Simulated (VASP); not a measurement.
**CdS: single point with PBEsol**

CdS:

```xyz
2
Lattice="0.0720 2.4992 2.7165 2.8495 0.0000 2.7885 2.7775 2.4992 0.0720" Properties=species:S:1:pos:R:3 pbc="T T T"
Cd   -0.1000    0.0000   -0.0183
S     2.9495    2.4992    2.8069
```

This cell differs from its parent crystal: strained and its atoms moved.

| Item | Value |
| --- | --- |
| Program | VASP 6.6.1 |
| Task | single point |
| Functional | PBEsol |
| Potentials or basis | VASP PAW PBE potentials, release 64 (Cd_sv_GW, S) |
| Cutoff | 630 eV |
| k mesh | 12 × 12 × 12 |
| Occupations | gaussian, width 0.05 eV |
| Spin | no spin polarisation |
| Dipole correction | no |
| Further INCAR settings | ALGO = Normal; EDIFF = 1e-06; NBANDS = 20 |

The pressure is 6.3 GPa. The largest force is 0.133 eV/Å. The band gap on the k mesh is zero (bands 13 and 14 overlap by 0.35 eV).

Forces on the atoms (eV/Å):
```
Cd   0.125  0.000  0.047
S   -0.125  0.000 -0.047
```

Stress tensor (GPa, compression positive):
```
 3.78  0.00 -1.46
 0.00 12.72  0.00
-1.46  0.00  2.54
```

Levels at points of the mesh, in eV from the Fermi level:
```
           k point  band 9  band 10  band 11  band 12  band 13  band 14  band 15  band 16  band 17  band 18
(0.00, 0.00, 0.00)   -8.10    -8.00    -1.57    -1.15    -0.80     1.00     8.32     9.05     9.12    10.09
(0.50, 0.00, 0.00)   -7.83    -7.81    -5.43    -0.71    -0.13     2.78     4.83     6.28     7.37    12.11
(0.00, 0.50, 0.00)   -7.88    -7.81    -5.64    -0.48     0.01     3.18     5.43     6.19     7.35    11.65
(0.50, 0.50, 0.00)   -7.73    -6.90    -5.17    -3.11    -2.19     0.11     5.61     9.50    10.72    12.97
(0.50, 0.00, 0.50)   -7.74    -6.68    -5.13    -3.26    -2.70    -0.35     5.07    10.41    11.10    11.59
(0.00, 0.50, 0.50)   -7.75    -6.97    -5.24    -3.03    -2.24     0.28     5.85     9.47    10.94    12.78
```

Wall time 8.1 min on 1 thread of Intel(R) Xeon(R) Platinum 8259CL CPU @ 2.50GHz (Skylake/Cascade Lake), with other jobs on the host, peak memory 0.64 GiB.

Caveat: the cell differs from its parent crystal (strained and its atoms moved); the stress differs along the axes, from 3 to 13 GPa; semilocal functionals underestimate gaps, and a narrow one can read as zero; the PAW data sets were made with another functional, which shifts forces and pressure a little.
